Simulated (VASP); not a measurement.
Input of a VASP 6.6.1 run:

The input INCAR:

```
PREC = Accurate
ENCUT = 600
EDIFF = 1E-6
ISMEAR = 0
SIGMA = 0.1
LREAL = False
LASPH = True
NELM = 80
ALGO = Fast
ISIF = 3
LWAVE = False
LCHARG = False
GGA = PE
IBRION = 2
NSW = 100
EDIFFG = -0.01
```

KPOINTS

```
Automatic mesh
0
Gamma
  18 18 18
```

POSCAR

```
Y
1.0
    3.4491444615      0.0000000000      0.0000000000
   -1.7245722307      2.9870467250      0.0000000000
    0.0000000000      0.0000000000      3.2352223591
Y
1
Direct
    0.0000000000      0.0000000000      0.0000000000
```

Potentials or basis: VASP PAW PBE potentials, release 64 (Y_sv).

Launch:

```console
$ cat potpaw_PBE.64/Y_sv/POTCAR > POTCAR
$ mpirun -np 1 vasp_std > vasp.out
```

Q: Estimate the relaxed volume.

A: 33.70 Å³/atom.

Q: Estimate the relaxed cell.

A: a = 3.417 Å, b = 3.417 Å, c = 3.332 Å, α = 90.00°, β = 90.00°, γ = 120.00°.

Q: What does it give for the space group after relaxing (to 0.1 Å)?

A: P6/mmm (No. 191).

Final structure:
```cif
data_structure
_symmetry_space_group_name_H-M 'P 1'
_symmetry_Int_Tables_number 1
_cell_length_a 3.4174
_cell_length_b 3.4174
_cell_length_c 3.3315
_cell_angle_alpha 90.000
_cell_angle_beta 90.000
_cell_angle_gamma 120.000
_cell_volume 33.70
loop_
_atom_site_label
_atom_site_type_symbol
_atom_site_fract_x
_atom_site_fract_y
_atom_site_fract_z
_atom_site_occupancy
Y1 Y 0.00000 0.00000 0.00000 1
```

Cost: the PBE cell relaxation behind this needed 3.7 min (wall time) on one MPI rank of Intel Xeon 6975P-C (Granite Rapids). The host was shared with other jobs, which can slow a run.
